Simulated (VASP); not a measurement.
# NiW7S16 (a cell with a defect) in VASP: notebook, part 3 of 3

VASP 6.6.1.

## (7) Relaxation of the atoms, PBEsol+U, collinear spin, zero start (atoms moved at random)

Contents of INCAR:

```
SYSTEM = NiW7S16
PREC     = Accurate       ! precision mode
ENCUT    = 350            ! plane-wave cutoff, eV
EDIFF    = 1E-5           ! SCF threshold, eV
ISMEAR   = 0              ! smearing method
SIGMA    = 0.03           ! smearing width, eV
LREAL    = Auto         
LASPH    = .TRUE.         ! aspherical terms in the spheres
NELM     = 120            ! most SCF steps
ALGO     = Normal         ! electronic algorithm
ISIF     = 2              ! what is computed and relaxed
LWAVE    = .FALSE.        ! write WAVECAR
LCHARG   = .FALSE.        ! write CHGCAR
ISPIN    = 2              ! spin polarisation
MAGMOM   = 0 0 0 0 0 0 0 0 0 0 0 0 0 0 0 0 0 0 0 0 0 0 0 0 ! initial moments
LORBIT   = 11             ! projections on sites
NUPDOWN  = 0              ! fixed moment
LMAXMIX  = 4              ! l up to which the mixer works
LDAU     = .TRUE.         ! DFT+U
LDAUTYPE = 2            
LDAUL    = 2 -1 -1        ! shell
LDAUU    = 5 0 0          ! U, eV
LDAUJ    = 0 0 0        
LDAUPRINT= 1            
GGA      = PS             ! functional
IBRION   = 2              ! ionic algorithm
NSW      = 60             ! ionic steps
EDIFFG   = -0.03          ! ionic threshold
ISYM     = 0            
KPAR     = 4
```

Contents of KPOINTS:

```
regular mesh
0
G
  3 3 2
  0 0 0
```

Contents of POSCAR:

```
NiW7S16
1.0
    6.3064000000      0.0000000000      0.0000000000
   -3.1532000000      5.4615026064      0.0000000000
    0.0000000000      0.0000000000     12.3230000000
Ni W S
1 7 16
Direct
    0.1741700000      0.3394660000      0.2501290000
    0.1660420000      0.8369630000      0.2478290000
    0.6687480000      0.3245940000      0.2507190000
    0.6639930000      0.8383010000      0.2492630000
    0.3429080000      0.1726730000      0.7493450000
    0.3296130000      0.6632780000      0.7473910000
    0.8327850000      0.1692110000      0.7500780000
    0.8234900000      0.6560310000      0.7507120000
    0.1701730000      0.3387730000      0.6243420000
    0.1713720000      0.8308990000      0.6216590000
    0.6564450000      0.3266510000      0.6215030000
    0.6655260000      0.8391850000      0.6201220000
    0.3357980000      0.1685910000      0.1260830000
    0.3442650000      0.6680620000      0.1214560000
    0.8291910000      0.1651010000      0.1242550000
    0.8425810000      0.6745210000      0.1181690000
    0.1664800000      0.3348340000      0.8749440000
    0.1553200000      0.8303200000      0.8794760000
    0.6598710000      0.3366280000      0.8777560000
    0.6686750000      0.8289550000      0.8779920000
    0.3298300000      0.1623870000      0.3793690000
    0.3319590000      0.6688190000      0.3757670000
    0.8357330000      0.1690500000      0.3746090000
    0.8323380000      0.6687840000      0.3777030000
```

Potentials or basis: VASP PAW PBE potentials, release 64 (Ni, W_sv, S).

The run is started by

```
$ cat potpaw_PBE.64/Ni/POTCAR potpaw_PBE.64/W_sv/POTCAR potpaw_PBE.64/S/POTCAR > POTCAR
$ mpirun -np 4 vasp_std > vasp.out
```

OUTCAR:

```text
SYSTEM = NiW7S16
   PREC = Accurate
   ENCUT = 350
   EDIFF = 1E-5
   ISMEAR = 0
   LREAL = Auto
   LASPH = .TRUE.
   NELM = 120
   ISIF = 2
   ISPIN = 2
   LORBIT = 11
   NUPDOWN = 0
   GGA = PS
   IBRION = 2
   NSW = 60
   EDIFFG = -0.03
   ISYM = 0

 ion  position               nearest neighbor table
   1  0.174  0.339  0.250-  22 2.37  13 2.37  14 2.40  23 2.40  21 2.42  15 2.44   4 3.12   3 3.14
                             2 3.14   2 3.16   3 3.17   4 3.19
   2  0.166  0.837  0.248-  13 2.35  16 2.38  21 2.41  22 2.41  24 2.43  14 2.45   3 3.12   4 3.14
                             1 3.14   1 3.16   4 3.17   3 3.18
[... 2904 lines left out ...]
  Direction    XX          YY          ZZ          XY          YZ          ZX
  --------------------------------------------------------------------------------------
  -------------------------------------------------------------------------------------
  Total        2.8194152      0.6764177      1.4498507      0.6001649      0.2338869      0.4048123
  in kB       10.6428885      2.5533799      5.4729787      2.2655365      0.8828894      1.5281083
  external PRESSURE =       6.2230824 kB  Pullay stress =       0.0000000 kB
[... 39 lines left out ...]
  FREE ENERGIE OF THE ION-ELECTRON SYSTEM (eV)
  ---------------------------------------------------
  free  energy   TOTEN  =      -187.4891794696 eV

  energy  without entropy=     -187.4852933806  energy(sigma->0) =     -187.48723643

 reached required accuracy - stopping structural energy minimisation

 total charge

# of ion       s       p       d       tot
------------------------------------------
    1        0.458   0.640   8.624   9.722
    2        2.345   6.337   3.390  12.072
    3        2.339   6.341   3.402  12.082
    4        2.340   6.341   3.398  12.079
    5        2.325   6.337   3.414  12.077
    6        2.325   6.337   3.414  12.077
[... 16 lines left out ...]
   23        1.354   2.324   0.000   3.678
   24        1.356   2.335   0.000   3.691
--------------------------------------------------
tot         38.484  82.334  32.473 153.291

 magnetization (x)

# of ion       s       p       d       tot
------------------------------------------
    1        0.005  -0.003  -0.118  -0.116
    2        0.002   0.001   0.082   0.085
    3       -0.000  -0.001  -0.010  -0.011
    4       -0.000   0.000  -0.013  -0.013
    5        0.000   0.000   0.001   0.001
    6        0.000   0.000   0.001   0.001
[... 16 lines left out ...]
   23        0.000   0.007   0.000   0.007
   24        0.000   0.004   0.000   0.004
--------------------------------------------------
tot          0.006   0.026  -0.058  -0.026
```

OSZICAR:

```text
N       E                     dE             d eps       ncg     rms          rms(c)
DAV:   1     0.193002270293E+04    0.19300E+04   -0.86532E+04  5464   0.127E+03
DAV:   2    -0.146408120917E+01   -0.19315E+04   -0.18632E+04  5466   0.399E+02
DAV:   3    -0.188079238542E+03   -0.18662E+03   -0.18081E+03  5918   0.123E+02
DAV:   4    -0.196308591190E+03   -0.82294E+01   -0.81351E+01  5776   0.260E+01
[... 482 lines left out ...]
DAV:   1    -0.187488277046E+03    0.60349E-03   -0.10698E-01  5004   0.158E+00    0.133E-01
DAV:   2    -0.187489199573E+03   -0.92253E-03   -0.10455E-02  4910   0.369E-01    0.800E-02
DAV:   3    -0.187489250336E+03   -0.50762E-04   -0.94513E-04  6200   0.287E-01    0.891E-02
DAV:   4    -0.187489184710E+03    0.65626E-04   -0.36991E-04  5200   0.209E-01    0.377E-02
DAV:   5    -0.187489179470E+03    0.52405E-05   -0.38552E-05  4800   0.418E-02
  43 F= -.18748918E+03 E0= -.18748724E+03  d E =-.301104E-03  mag=    -0.0000
```

CONTCAR:

```text
NiW7S16
   1.00000000000000
     6.3064000000000000    0.0000000000000000    0.0000000000000000
    -3.1532000000000000    5.4615026063999998    0.0000000000000000
     0.0000000000000000    0.0000000000000000   12.3230000000000004
  Ni              W               S
     1     7    16
Direct
     0.2447438283285442    0.3701069694036937    0.2705297780254624
     0.1565471746507480    0.8299628204729782    0.2486667267556939
     0.6647987616639327    0.3307005473818924    0.2456303745127076
     0.6638899936053463    0.8375101003240603    0.2451509068378179
     0.3319942620185986    0.1666918586236412    0.7492220522574804
     0.3319198792350510    0.6662157970687760    0.7492222658594027
[... 16 lines left out ...]
     0.8798161532273068    0.1910460252513059    0.3575110607169192
     0.8291670519687570    0.6667782927116473    0.3736668777211449

  0.00000000E+00  0.00000000E+00  0.00000000E+00
  0.00000000E+00  0.00000000E+00  0.00000000E+00
  0.00000000E+00  0.00000000E+00  0.00000000E+00
  0.00000000E+00  0.00000000E+00  0.00000000E+00
  0.00000000E+00  0.00000000E+00  0.00000000E+00
  0.00000000E+00  0.00000000E+00  0.00000000E+00
[... 16 lines left out ...]
  0.00000000E+00  0.00000000E+00  0.00000000E+00
  0.00000000E+00  0.00000000E+00  0.00000000E+00
```

It took 1.7 h on 4 MPI ranks of AMD EPYC 9R45 (Zen 5), shared host; peak memory 0.7 GiB.

Results:

| Property | Result |
| --- | --- |
| Free energy | -187.4892 eV |
| Energy gained by relaxing | 43.3 meV/atom |
| Ionic steps | 43 |
| Pressure after relaxing | 0.6 GPa |
| Largest force after relaxing | 0.023 eV/Å |
| Net moment | 0.00 μB per cell |
| Site moments | Ni -0.12; W +0.09, -0.01, +0.00, -0.00 (each value once); S +0.00, -0.00, +0.01, -0.01 (each value once) μB |
| Valence electrons inside the program's atomic spheres | Ni 9.72; W 12.07, 12.08 (each value once); S 3.70, 3.68, 3.67, 3.69 (each value once) |

Forces in eV/Å, atoms in the order of the input:
```
Ni  -0.014 -0.001 -0.018
W   -0.003  0.013  0.013
W    0.003  0.001 -0.004
W   -0.007  0.001 -0.009
W    0.000 -0.002  0.015
W    0.002  0.003  0.016
W    0.003 -0.003  0.016
W    0.000  0.005  0.010
S    0.003  0.002 -0.007
S    0.004  0.003 -0.009
S   -0.002 -0.002 -0.016
S   -0.001  0.000 -0.010
S    0.020  0.000 -0.004
S    0.003 -0.006  0.011
S    0.009  0.002  0.007
S   -0.006  0.004  0.005
S    0.004  0.004 -0.009
S    0.001  0.000 -0.012
S   -0.003  0.003 -0.010
S    0.003 -0.003 -0.012
S    0.003 -0.007  0.011
S   -0.007 -0.014 -0.008
S   -0.016 -0.012  0.011
S    0.003  0.009  0.012
```

The path:
```csv
step,energy change (eV),largest force (eV/Å),pressure (GPa)
1,0.0000,2.2725,-1.52
3,-0.4773,0.5812,-1.21
5,-0.5757,0.3607,-0.01
7,-0.5969,0.3944,0.01
9,-0.6284,0.7490,-0.35
11,-0.6501,0.7780,-0.44
13,-0.6951,0.7288,-0.41
15,-0.7511,0.7872,0.06
17,-0.8295,0.4358,0.74
19,-0.8539,0.3304,0.74
21,-0.8812,0.2748,0.46
23,-0.9019,0.3440,0.15
25,-0.9162,0.4959,-0.01
27,-0.9467,0.3844,0.12
29,-0.9888,0.2736,0.48
31,-1.0054,0.2657,0.71
33,-1.0257,0.2155,0.72
35,-1.0325,0.1324,0.66
37,-1.0374,0.1048,0.66
39,-1.0388,0.0871,0.63
41,-1.0397,0.0513,0.62
43,-1.0401,0.0231,0.62
```

Final structure:
```yaml
crystal:
  lattice:
    - [6.30640, 0.00000, 0.00000]
    - [-3.15320, 5.46150, 0.00000]
    - [0.00000, 0.00000, 12.32300]
  atoms:
    - { symbol: Ni, position: [0.24474, 0.37011, 0.27053] }
    - { symbol: W, position: [0.15655, 0.82996, 0.24867] }
    - { symbol: W, position: [0.66480, 0.33070, 0.24563] }
    - { symbol: W, position: [0.66389, 0.83751, 0.24515] }
    - { symbol: W, position: [0.33199, 0.16669, 0.74922] }
    - { symbol: W, position: [0.33192, 0.66622, 0.74922] }
    - { symbol: W, position: [0.83181, 0.16640, 0.74966] }
    - { symbol: W, position: [0.83190, 0.66646, 0.74942] }
    - { symbol: S, position: [0.16487, 0.33290, 0.62231] }
    - { symbol: S, position: [0.16515, 0.83306, 0.62251] }
    - { symbol: S, position: [0.66589, 0.33320, 0.62247] }
    - { symbol: S, position: [0.66575, 0.83365, 0.62243] }
    - { symbol: S, position: [0.30495, 0.17258, 0.13501] }
    - { symbol: S, position: [0.30099, 0.62931, 0.13622] }
    - { symbol: S, position: [0.77866, 0.14049, 0.10883] }
    - { symbol: S, position: [0.82230, 0.66304, 0.11988] }
    - { symbol: S, position: [0.16527, 0.33310, 0.87629] }
    - { symbol: S, position: [0.16578, 0.83337, 0.87653] }
    - { symbol: S, position: [0.66481, 0.33331, 0.87639] }
    - { symbol: S, position: [0.66471, 0.83248, 0.87641] }
    - { symbol: S, position: [0.35194, 0.16494, 0.37878] }
    - { symbol: S, position: [0.34965, 0.68477, 0.37793] }
    - { symbol: S, position: [0.87982, 0.19105, 0.35751] }
    - { symbol: S, position: [0.82917, 0.66678, 0.37367] }
```

Eigenvalues of the final occupation matrices:
```
    site  spin  trace               eigenvalues
site 1 d     1   4.27  0.64 0.79 0.94 0.95 0.95
site 1 d     2   4.39  0.75 0.79 0.94 0.95 0.96
```

Caveat: the k points lie up to 0.38 Å⁻¹ apart; the cell differs from its parent crystal (atoms moved at random); the PAW data sets were made with another functional, which shifts forces and pressure a little; spin-orbit coupling is left out, which moves the levels of the heavy elements; the total moment is fixed, so each spin has its own Fermi level.

## (8) Summary

| task | spin | U | fixed moment (μB) | cell | k mesh | pressure (GPa) | moment (μB) | largest force (eV/Å) |
| --- | --- | --- | --- | --- | --- | --- | --- | --- |
| relaxation of the atoms | collinear, ferromagnetic start | Ni d U = 5 eV | 4 | atoms relaxed, atomic positions A | 3 × 3 × 2 | 0.5 | 4.00 | 0.03 |
| single point | collinear, ferromagnetic start | Ni d U = 7 eV | 4 | as given, atomic positions B | 3 × 3 × 2 | 0.7 | 4.00 | 0.08 |
| single point | collinear, ferromagnetic start | Ni d U = 5 eV | 4 | as given, atomic positions B | 4 × 4 × 2 | 0.4 | 4.00 | 0.06 |
| single point | collinear, ferromagnetic start | Ni d U = 5 eV | 2 | as given, atomic positions B | 3 × 3 × 2 | 0.2 | 2.00 | 0.30 |
| relaxation of the atoms | collinear, zero start | Ni d U = 5 eV | 0 | atoms relaxed, atomic positions A | 3 × 3 × 2 | 0.6 | 0.00 | 0.02 |

Alike in all rows: level PBEsol+U; potentials or basis VASP PAW PBE potentials, release 64 (Ni, W_sv, S); cutoff (eV) 350; smearing gaussian 0.03 eV.

Caveats: some runs use coarse meshes; the PAW data sets were made with another functional, which shifts forces and pressure a little; spin-orbit coupling is left out, which moves the levels of the heavy elements; the total moment is fixed, so each spin has its own Fermi level.

Absolute energies hang on the potentials; compare differences alone.
